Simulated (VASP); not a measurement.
InTe3Mo:

```xyz
5
Lattice="5.6398 0.0000 0.0000 0.0000 5.6398 0.0000 0.0000 0.0000 5.6398" Properties=species:S:1:pos:R:3 pbc="T T T"
In    2.8199    2.8199    2.8199
Te    2.8199    0.0000    0.0000
Te    0.0000    2.8199    0.0000
Te    0.0000    0.0000    2.8199
Mo    0.0000    0.0000    0.0000
```

The cell was generated, and may not be a known phase.

- Program: VASP 6.6.1
- Task: relaxation of cell and atoms
- Functional: PBE
- Potentials or basis: VASP PAW PBE potentials, release 64 (In_d, Te, Mo_sv)
- Cutoff: 500 eV
- k mesh: 4 × 4 × 4
- Occupations: gaussian, width 0.1 eV
- Spin: no spin polarisation

At the start: pressure -5.0 GPa; volume 35.88 Å³/atom.

Task: Where does the relaxation end?

Result: Over 3 steps the energy falls by 84.6 meV/atom and the volume is 31.15 Å³/atom (-13.2 %); space group Pm-3m (No. 221, to 0.1 Å) before and after.

The path:
| step | energy change (eV) | largest force (eV/Å) | pressure (GPa) | volume (Å³) |
| --- | --- | --- | --- | --- |
| 1 | 0.0000 | 0.0000 | -5.04 | 179.39 |
| 2 | -0.4051 | 0.0000 | 1.44 | 151.63 |
| 3 | -0.4232 | 0.0000 | 0.00 | 155.77 |

Final structure:
```cif
data_structure
_symmetry_space_group_name_H-M 'P 1'
_symmetry_Int_Tables_number 1
_cell_length_a 5.3805
_cell_length_b 5.3805
_cell_length_c 5.3805
_cell_angle_alpha 90.000
_cell_angle_beta 90.000
_cell_angle_gamma 90.000
_cell_volume 155.77
loop_
_atom_site_label
_atom_site_type_symbol
_atom_site_fract_x
_atom_site_fract_y
_atom_site_fract_z
_atom_site_occupancy
In1 In 0.50000 0.50000 0.50000 1
Te1 Te 0.50000 0.00000 0.00000 1
Te2 Te 0.00000 0.50000 0.00000 1
Te3 Te 0.00000 0.00000 0.50000 1
Mo1 Mo 0.00000 0.00000 0.00000 1
```

Caveat: the highest band is partly filled, so the run has too few bands; an odd number of electrons without spin polarisation forces a metal; a magnetic or distorted state may lie lower.

Run time: the PBE cell relaxation behind this (5 atoms in its input) took 3.6 min on one MPI rank of Intel Xeon 8481C. Launch command: `mpirun -np 1 vasp_std > vasp.out`. The host was shared with other jobs, which can slow a run.
